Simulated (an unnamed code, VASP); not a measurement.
**One calculation of KCd2P2, two programs**

```
K Cd P
1.0
     5.58599    0.00000    0.00000
    -2.79300    4.83761    0.00000
     0.00000    0.00000    5.16270
K Cd P
1 2 2
Direct
  0.00000 0.00000 0.00000
  0.33333 0.66667 0.50000
  0.66667 0.33333 0.50000
  0.33333 0.66667 0.00000
  0.66667 0.33333 0.00000
```

Alike in both runs: functional PBE; k mesh 6 × 6 × 8; occupations gaussian, width 0.1 eV; no spin polarisation.

The unnamed code relaxed the structure, and its values are those at the end. VASP's run is a single point on that final structure, the one shown.

|  | VASP | unnamed code |
| --- | --- | --- |
| version | VASP 6.6.1 | unnamed code |
| potentials or method | VASP PAW PBE potentials, release 64 (K_sv, Cd, P) | scalar-relativistic, plane waves, PAW |
| plane-wave cutoff (eV) | 500 | 420 |
| valence electrons in the cell | 43 | 59 |

|  | VASP | unnamed code | unnamed code less VASP |
| --- | --- | --- | --- |
| gap on the k mesh at the Fermi level (eV) | none | none | - |
| pressure (GPa) | 0.1 | 0.0 | -0.16 |

A gap of «none» marks a metal or a gap that the smearing closes. The functional is the same, so the differences come from potentials, cutoffs and numerics. VASP's potentials hold 43 valence electrons a cell and the unnamed code's 59, so a difference there can come from the potentials and not from the codes.

Cost of the runs:

|  | unnamed code | VASP |
| --- | --- | --- |
| wall time | 37 s | not given |
| run on | 1 thread | 1 core |
| processor | Intel Xeon 6975P-C (Granite Rapids) | Intel Xeon Platinum 8375C (Ice Lake) |
| launch command | `dft run input.yaml --threads 1 --pin off --max-ram 2560MiB --backend cpu --events-out ev --progress --plain --runs-dir out` | `mpirun -np 1 vasp_std > vasp.out` |

Each run was timed once on a shared host, so it is rough. The unnamed code's time covers its whole relaxation, of 7 steps. The unnamed code was a development build. These times show the scale of the cost.
